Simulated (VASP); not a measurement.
# SiC (F-43m) in VASP: a series of runs

SiC is run at these levels: PBE+D3(BJ); tasks: relaxation of cell and atoms.

All numbers are computed with VASP 6.6.1; they aren't measurements. Logs are shortened: lines on timing, memory, paths and dates and some standing lists are left out, and cuts for length are marked.

### 1 The cell of the first run

It takes space group F-43m (No. 216, cubic). The conventional cell has a = 4.038 Å, b = 4.038 Å, c = 4.038 Å, α = 90.00°, β = 90.00°, γ = 90.00°. Within 2.3 Å of Si (site symmetry -43m) lie 4 C at 1.75 Å. Within 2.3 Å of C (site symmetry -43m) lie 4 Si at 1.75 Å.

### 2 Relaxation of cell and atoms, PBE+D3(BJ), target pressure 75 GPa, at which the enthalpy is minimised

INCAR

```
SYSTEM = SiC
PREC = Accurate
ENCUT = 600
EDIFF = 1E-7
ISMEAR = 0
SIGMA = 0.02
LREAL = .FALSE.
LASPH = .TRUE.
NELM = 120
ALGO = Normal
ISIF = 3
LWAVE = .FALSE.
LCHARG = .FALSE.
GGA = PE
IVDW = 12
IBRION = 2
NSW = 70
EDIFFG = -0.004
PSTRESS = 750.0
GGA_COMPAT = .FALSE.
NELMIN = 4
```

KPOINTS

```
regular mesh
0
G
  16 16 16
  0 0 0
```

POSCAR

```
SiC
1.0
    0.0000000000      2.0192434237      2.0192434237
    2.0192434237      0.0000000000      2.0192434237
    2.0192434237      2.0192434237      0.0000000000
Si C
1 1
Direct
    0.0000000000      0.0000000000      0.0000000000
    0.2500000000      0.2500000000      0.2500000000
```

Potentials or basis: VASP PAW PBE potentials, release 64 (Si, C).

The run is started by

```bash
cat potpaw_PBE.64/Si/POTCAR potpaw_PBE.64/C/POTCAR > POTCAR
mpirun -np 1 vasp_std > vasp.out
```

OUTCAR:

```text
SYSTEM = SiC
   PREC = Accurate
   ENCUT = 600
   EDIFF = 1E-7
   ISMEAR = 0
   LREAL = .FALSE.
   LASPH = .TRUE.
   NELM = 120
   ISIF = 3
   GGA = PE
   IVDW = 12
   IBRION = 2
   NSW = 70
   EDIFFG = -0.004
   PSTRESS = 750.0
   NELMIN = 4
 IVDW          = 12

 ion  position               nearest neighbor table
   1  0.000  0.000  0.000-   2 1.75   2 1.75   2 1.75   2 1.75
   2  0.250  0.250  0.250-   1 1.75   1 1.75   1 1.75   1 1.75

  LATTYP: Found a face centered cubic cell.
 ALAT       =     4.0384868474

  Lattice vectors:

 A1 = (   0.0000000000,   2.0192434237,   2.0192434237)
 A2 = (   2.0192434237,   0.0000000000,   2.0192434237)
 A3 = (   2.0192434237,   2.0192434237,   0.0000000000)

Analysis of symmetry for initial positions (statically):
=====================================================================
 Subroutine PRICEL returns:
 Original cell was already a primitive cell.

 Routine SETGRP: Setting up the symmetry group for a
 face centered cubic supercell.

 Subroutine GETGRP returns: Found 24 space group operations
 (whereof 24 operations were pure point group operations)
 out of a pool of 48 trial point group operations.

The static configuration has the point symmetry T_d .

Analysis of symmetry for dynamics (positions and initial velocities):
=====================================================================
 Subroutine PRICEL returns:
 Original cell was already a primitive cell.

 Routine SETGRP: Setting up the symmetry group for a
 face centered cubic supercell.

 Subroutine GETGRP returns: Found 24 space group operations
 (whereof 24 operations were pure point group operations)
 out of a pool of 48 trial point group operations.

The dynamic configuration has the point symmetry T_d .

 Subroutine INISYM returns: Found 24 space group operations
 (whereof 24 operations are pure point group operations),
 and found     1 'primitive' translations

----------------------------------------------------------------------------------------

                                     Primitive cell

  volume of cell :      16.4663

  direct lattice vectors                    reciprocal lattice vectors
     0.000000000  2.019243424  2.019243424    -0.247617496  0.247617496  0.247617496
     2.019243424  0.000000000  2.019243424     0.247617496 -0.247617496  0.247617496
     2.019243424  2.019243424  0.000000000     0.247617496  0.247617496 -0.247617496

  length of vectors
     2.855641436  2.855641436  2.855641436     0.428886084  0.428886084  0.428886084

  position of ions in fractional coordinates (direct lattice)
     0.000000000  0.000000000  0.000000000
     0.250000000  0.250000000  0.250000000

  ion indices of the primitive-cell ions
   primitive index   ion index
                 1           1
                 2           2

----------------------------------------------------------------------------------------

 KPOINTS: regular mesh

Automatic generation of k-mesh.
 Grid dimensions read from file:
 generate k-points for:   16   16   16

 Generating k-lattice:

  Cartesian coordinates                     Fractional coordinates (reciprocal lattice)
    -0.015476093  0.015476093  0.015476093     0.062500000  0.000000000  0.000000000
     0.015476093 -0.015476093  0.015476093     0.000000000  0.062500000  0.000000000
     0.015476093  0.015476093 -0.015476093     0.000000000  0.000000000  0.062500000

  Length of vectors
     0.026805380  0.026805380  0.026805380

  Shift w.r.t. Gamma in fractional coordinates (k-lattice)
     0.000000000  0.000000000  0.000000000

 Subroutine IBZKPT returns following result:
 ===========================================

 Found    145 irreducible k-points:

 Following reciprocal coordinates:
            Coordinates               Weight
  0.000000  0.000000  0.000000      1.000000
  0.062500  0.000000  0.000000      8.000000
  0.125000  0.000000  0.000000      8.000000
  0.187500  0.000000  0.000000      8.000000
  0.250000  0.000000  0.000000      8.000000
  0.312500  0.000000  0.000000      8.000000
[... 16 lines left out ...]
 -0.125000  0.062500  0.000000     24.000000
 -0.062500  0.062500  0.000000     12.000000
 [... further k-points ...]
   k-points           NKPTS =    145   k-points in BZ     NKDIM =    145   number of bands    NBANDS=      8
   number of dos      NEDOS =    301   number of ions     NIONS =      2
   total plane-waves  NPLWV =  13824
   dimension x,y,z NGX =    24 NGY =   24 NGZ =   24
   dimension x,y,z NGXF=    48 NGYF=   48 NGZF=   48
   ions per type =               1   1
   NGX,Y,Z   is equivalent  to a cutoff of  13.97, 13.97, 13.97 a.u.
   NGXF,Y,Z  is equivalent  to a cutoff of  27.94, 27.94, 27.94 a.u.
 SYSTEM =  SiC
   PREC   = accura    normal or accurate (medium, high low for compatibility)
   ISTART =      0    job   : 0-new  1-cont  2-samecut
   ICHARG =      2    charge: 1-file 2-atom 10-const
   ISPIN  =      1    spin polarized calculation?
   LNONCOLLINEAR =      F non collinear calculations
   LSORBIT =      F    spin-orbit coupling
   LASPH  =      T    aspherical Exc in radial PAW
   ENCUT  =  600.0 eV  44.10 Ry    6.64 a.u.   5.70  5.70  5.70*2*pi/ulx,y,z
   NELM   =    120;   NELMIN=  4; NELMDL= -5     # of ELM steps
   EDIFF  = 0.1E-06   stopping-criterion for ELM
   LREAL  =      F    real-space projection
   EDIFFG = -.4E-02   stopping-criterion for IOM
   NSW    =     70    number of steps for IOM
   IBRION =      2    ionic relax: 0-MD 1-quasi-New 2-CG
   NFREE  =      1    steps in history (QN), initial steepest desc. (CG)
   ISIF   =      3    stress and relaxation
   ISYM   =      2    0-nonsym 1-usesym 2-fastsym
   POTIM  = 0.5000    time-step for ionic-motion
   TEBEG  =    0.0;   TEEND  =   0.0 temperature during run
   PSTRESS=  750.0 pullay stress
   NELECT =       8.0000    total number of electrons
   NUPDOWN=      -1.0000    fix difference up-down
   EMIN   =  10.00;   EMAX   =-10.00  energy-range for DOS
   EFERMI =   0.00;   METHOD = LEGACY
   ISMEAR =     0;   SIGMA  =   0.02  broadening in eV -4-tet -1-fermi 0-gaus
   EFERMI_NEDOS =   21; number of points for ismear=-14 and -15
   IALGO  =     38    algorithm
   IMIX   =      4    mixing-type and parameters
     AMIX     =   0.40;   BMIX     =  1.00
     AMIX_MAG =   1.60;   BMIX_MAG =  1.00
  volume/ion in A,a.u.               =       8.23        55.56
  Fermi-wavevector in a.u.,A,eV,Ry     =   1.286983  2.432045 22.535674  1.656325
  Thomas-Fermi vector in A             =   2.419025
   LORBIT       =      0    0 simple, 1 ext, 2 COOP (PROOUT), +10 PAW based schemes
   GGA     = PE    functional components
   LHFCALC =     F    Hartree Fock is set to
   AEXX    =    0.0000 exact exchange contribution
   IVDW    =    12    specifies the selected vdW correction
   LEPSILON=     F    determine dielectric tensor
   LRPA    =     F    only Hartree local field effects (RPA)
 conjugate gradient relaxation of ions
 non-spin polarized calculation
 Gauss-broadening in eV      SIGMA  =   0.02
  energy-cutoff  :      600.00
  volume of cell :       16.47
 maximum number of plane-waves:       568
   NGX = 11   NGY = 11   NGZ = 11

--------------------------------------- Ionic step        1  -------------------------------------------

 number of electron       8.0000000 magnetization

 Free energy of the ion-electron system (eV)
  ---------------------------------------------------
  ext. energy  EPLUGINS =         0.00000000
  ---------------------------------------------------
  free energy    TOTEN  =       -14.10498321 eV

  energy without entropy =      -14.10498321  energy(sigma->0) =      -14.10498321

------------------------ aborting loop because EDIFF is reached ----------------------------------------

 Edisp (eV)   -0.75737

 E8    (eV) :    -0.2840

  FORCE on cell =-STRESS in cart. coord.  units (eV):
  Direction    XX          YY          ZZ          XY          YZ          ZX
  --------------------------------------------------------------------------------------
  -------------------------------------------------------------------------------------
  Total       7.66249     7.66249     7.66249    -0.00000     0.00000    -0.00000
  in kB     745.56292   745.56292   745.56292    -0.00000     0.00000    -0.00000
  external pressure =       -4.44 kB  Pullay stress =      750.00 kB

 VOLUME and BASIS-vectors are now :
 -----------------------------------------------------------------------------
  energy-cutoff  :      600.00
  volume of cell :       16.47
      direct lattice vectors                 reciprocal lattice vectors
     0.000000000  2.019243424  2.019243424    -0.247617496  0.247617496  0.247617496
     2.019243424  0.000000000  2.019243424     0.247617496 -0.247617496  0.247617496
     2.019243424  2.019243424  0.000000000     0.247617496  0.247617496 -0.247617496
[... 50 lines left out ...]
  FREE ENERGIE OF THE ION-ELECTRON SYSTEM (eV)
  ---------------------------------------------------
  free  energy   TOTEN  =       -14.8368304169 eV

  energy  without entropy=      -14.8368304169  energy(sigma->0) =      -14.83683042

  enthalpy is  TOTEN    =        -7.1541498465 eV   P V=        7.6826805704

--------------------------------------- Ionic step        3  -------------------------------------------

 number of electron       8.0000000 magnetization

 Free energy of the ion-electron system (eV)
  ---------------------------------------------------
  ext. energy  EPLUGINS =         0.00000000
  ---------------------------------------------------
  free energy    TOTEN  =       -14.09676595 eV

  energy without entropy =      -14.09676595  energy(sigma->0) =      -14.09676595

 E-fermi :  11.0711     XC(G=0): -12.3874

 val. band max:       10.8916599858   @ k =   0.0000   0.0000   0.0000
 cond. band min:      12.0013046118   @ k =   0.5000   0.5000   0.0000
 fundamental gap:      1.1096446260
 Fermi energy:        11.0711391721

 k-point     1 :       0.0000    0.0000    0.0000
  band No.  band energies     occupation
      1      -6.4220      2.00000
      2      10.8917      2.00000
      3      10.8917      2.00000
      4      10.8917      2.00000
      5      19.8828      0.00000
      6      19.9999      0.00000
      7      19.9999      0.00000
      8      19.9999      0.00000

 k-point     2 :       0.0625    0.0000    0.0000
  band No.  band energies     occupation
      1      -6.3308      2.00000
      2      10.4542      2.00000
      3      10.8363      2.00000
      4      10.8363      2.00000
      5      19.7408      0.00000
      6      20.1194      0.00000
      7      20.1194      0.00000
      8      20.3652      0.00000
[... 221 lines left out ...]
 k-point    23 :      -0.1250    0.0625    0.0000
  band No.  band energies     occupation
      1      -5.8473      2.00000
      2       8.8099      2.00000
      3      10.0740      2.00000
      4      10.8160      2.00000
      5      19.5174      0.00000
      6      20.3411      0.00000
      7      20.5975      0.00000
      8      21.4566      0.00000

 k-point    24 :      -0.0625    0.0625    0.0000
  band No.  band energies     occupation
      1      -6.1791      2.00000
      2       9.9602      2.00000
      3      10.4398      2.00000
      4      10.8875      2.00000
      5      19.6583      0.00000
      6      20.1517      0.00000
      7      20.3079      0.00000
      8      20.8780      0.00000

 [... further k-points ...]

------------------------ aborting loop because EDIFF is reached ----------------------------------------

 Edisp (eV)   -0.75811

 E8    (eV) :    -0.2843

  FORCE on cell =-STRESS in cart. coord.  units (eV):
  Direction    XX          YY          ZZ          XY          YZ          ZX
  --------------------------------------------------------------------------------------
  -------------------------------------------------------------------------------------
  Total       7.70231     7.70231     7.70231    -0.00000     0.00000    -0.00000
  in kB     750.16700   750.16700   750.16700    -0.00000     0.00000    -0.00000
  external pressure =        0.17 kB  Pullay stress =      750.00 kB

 VOLUME and BASIS-vectors are now :
 -----------------------------------------------------------------------------
  energy-cutoff  :      600.00
  volume of cell :       16.45
      direct lattice vectors                 reciprocal lattice vectors
     0.000000000  2.018588473  2.018588473    -0.247697838  0.247697838  0.247697838
     2.018588473  0.000000000  2.018588473     0.247697838 -0.247697838  0.247697838
     2.018588473  2.018588473 -0.000000000     0.247697838  0.247697838 -0.247697838

 POSITION                                       TOTAL-FORCE (eV/Angst)
 -----------------------------------------------------------------------------------
      0.00000      0.00000     -0.00000        -0.000000     -0.000000      0.000000
      1.00929      1.00929      1.00929         0.000000      0.000000     -0.000000
 -----------------------------------------------------------------------------------
    total drift:                                0.000000      0.000000      0.000000

  FREE ENERGIE OF THE ION-ELECTRON SYSTEM (eV)
  ---------------------------------------------------
  free  energy   TOTEN  =       -14.8548739758 eV

  energy  without entropy=      -14.8548739758  energy(sigma->0) =      -14.85487398

  enthalpy is  TOTEN    =        -7.1542832247 eV   P V=        7.7005907510

 reached required accuracy - stopping structural energy minimisation
```

It took 31 s on 1 thread of Intel Xeon (Emerald Rapids), shared host; peak memory 0.16 GiB.

What came out:

| Quantity | Value |
| --- | --- |
| Free energy | -14.8549 eV |
| Relaxed volume | 8.23 Å³/atom |
| Relaxed cell | a = 2.855 Å, b = 2.855 Å, c = 2.855 Å, α = 60.00°, β = 60.00°, γ = 60.00° |
| Space group after relaxing (to 0.1 Å) | F-43m (No. 216) |
| Energy change on relaxing (the run minimises the enthalpy) | +3.7 meV/atom |
| Ionic steps | 3 |
| Pressure after relaxing | 75.0 GPa |
| Band gap on the k mesh | 1.11 eV (least direct gap 4.73 eV) |
| Dispersion energy per atom | -0.379 eV |

Step by step:
```
step  energy change (eV)  largest force (eV/Å)  pressure (GPa)  volume (Å³)
   1              0.0000                0.0000           74.56        16.47
   2              0.0255                0.0000           76.13        16.41
   3              0.0075                0.0000           75.02        16.45
```

Final structure:
```
Si C
1.0
     0.00000    2.01859    2.01859
     2.01859    0.00000    2.01859
     2.01859    2.01859    0.00000
Si C
1 1
Direct
  0.00000 0.00000 0.00000
  0.25000 0.25000 0.25000
```

Levels at points of the mesh, in eV from the valence-band top:
```
           k point  band 2  band 3  band 4  band 5  band 6  band 7
(0.00, 0.00, 0.00)    0.00    0.00    0.00    8.99    9.11    9.11
(0.50, 0.00, 0.00)   -9.90   -1.08   -1.08    7.65    8.22    8.22
(0.50, 0.50, 0.00)   -8.61   -3.62   -3.62    1.11    5.22   16.86
```

Caveat: the cell is relaxed towards a set pressure, so the run minimises the enthalpy, not the energy.

### 3 Relaxation of cell and atoms, PBE+D3(BJ), target pressure 1e-06 GPa, at which the enthalpy is minimised

This run uses another cell than the first one, of 9.21 Å³/atom.

INCAR

```
SYSTEM = SiC
ALGO     = Normal         ! electronic algorithm
EDIFF    = 1E-7           ! SCF threshold, eV
EDIFFG   = -0.004         ! ionic threshold
ENCUT    = 600            ! plane-wave cutoff, eV
GGA      = PE             ! functional
GGA_COMPAT= .False.      
IBRION   = 2              ! ionic algorithm
ISIF     = 3              ! what is computed and relaxed
ISMEAR   = 0              ! smearing method
IVDW     = 12             ! dispersion correction
LASPH    = .True.         ! aspherical terms in the spheres
LCHARG   = .False.        ! write CHGCAR
LREAL    = .False.        ! projectors in reciprocal space
LWAVE    = .False.        ! write WAVECAR
NELM     = 120            ! most SCF steps
NELMIN   = 4            
NSW      = 70             ! ionic steps
PREC     = Accurate       ! precision mode
PSTRESS  = 9.999999999999999e-06
SIGMA    = 0.02           ! smearing width, eV
```

KPOINTS

```
k-points
0
Gamma
  16 16 16
  0 0 0
```

POSCAR

```
SiC
1.0
    0.0000000000      2.0962708361      2.0962708361
    2.0962708361      0.0000000000      2.0962708361
    2.0962708361      2.0962708361      0.0000000000
Si C
1 1
Direct
    0.0000000000      0.0000000000      0.0000000000
    0.2500000000      0.2500000000      0.2500000000
```

Potentials or basis: VASP PAW PBE potentials, release 64 (Si, C).

The run is started by

```bash
cat potpaw_PBE.64/Si/POTCAR potpaw_PBE.64/C/POTCAR > POTCAR
mpirun -np 1 vasp_std > vasp.out
```

It took 2 min on 1 thread of Intel Xeon 8481C, shared host; peak memory 0.17 GiB.

The run converged. Its results:

```yaml
Free_energy: -15.6602 eV
Relaxed_volume: 10.27 Å³/atom
Relaxed_cell: a = 3.074 Å, b = 3.074 Å, c = 3.074 Å, α = 60.00°, β = 60.00°, γ = 60.00°
Space_group_after_relaxing_to_0.1_Å: F-43m (No. 216)
Energy_change_on_relaxing_the_run_minimises_the_enthalpy: -90.1 meV/atom
Ionic_steps: 18
Pressure_after_relaxing: 0.0 GPa
Band_gap_on_the_k_mesh: 1.35 eV (least direct gap 4.55 eV)
Dispersion_energy_per_atom: -0.303 eV
```

The path:
```tsv
step	energy change (eV)	largest force (eV/Å)	pressure (GPa)	volume (Å³)
1	0.0000	0.0000	29.70	18.42
2	0.0343	0.0000	-21.94	23.36
3	-0.1801	0.0000	-0.57	20.60
4	-0.1802	0.0000	-0.06	20.55
5	-0.1802	0.0000	0.41	20.51
6	-0.1802	0.0000	0.40	20.51
7	-0.1802	0.0000	0.36	20.51
8	-0.1802	0.0000	0.36	20.51
9	-0.1802	0.0000	0.36	20.51
10	-0.1802	0.0000	0.36	20.51
11	-0.1802	0.0000	0.36	20.52
12	-0.1802	0.0000	0.35	20.52
13	-0.1802	0.0000	0.33	20.52
14	-0.1802	0.0000	0.30	20.52
15	-0.1802	0.0000	0.24	20.53
16	-0.1802	0.0000	0.12	20.54
17	-0.1802	0.0000	-0.13	20.56
18	-0.1802	0.0000	0.00	20.55
```

Final structure:
```cif
data_structure
_symmetry_space_group_name_H-M 'P 1'
_symmetry_Int_Tables_number 1
_cell_length_a 3.0744
_cell_length_b 3.0744
_cell_length_c 3.0744
_cell_angle_alpha 60.000
_cell_angle_beta 60.000
_cell_angle_gamma 60.000
_cell_volume 20.55
loop_
_atom_site_label
_atom_site_type_symbol
_atom_site_fract_x
_atom_site_fract_y
_atom_site_fract_z
_atom_site_occupancy
Si1 Si 0.00000 0.00000 0.00000 1
C1 C 0.25000 0.25000 0.25000 1
```

Levels at points of the mesh, in eV from the valence-band top:
```
           k point  band 1  band 2  band 3  band 4  band 5  band 6  band 7  band 8
(0.00, 0.00, 0.00)  -15.46    0.00    0.00    0.00    6.32    7.36    7.36    7.36
(0.50, 0.00, 0.00)  -11.87   -8.57   -1.05   -1.05    5.50    7.26    7.26   10.09
(0.50, 0.50, 0.00)  -10.41   -7.82   -3.20   -3.20    1.35    4.35   14.12   14.12
```

Caveat: the cell is relaxed towards a set pressure, so the run minimises the enthalpy, not the energy. A k mesh can miss the band edges.
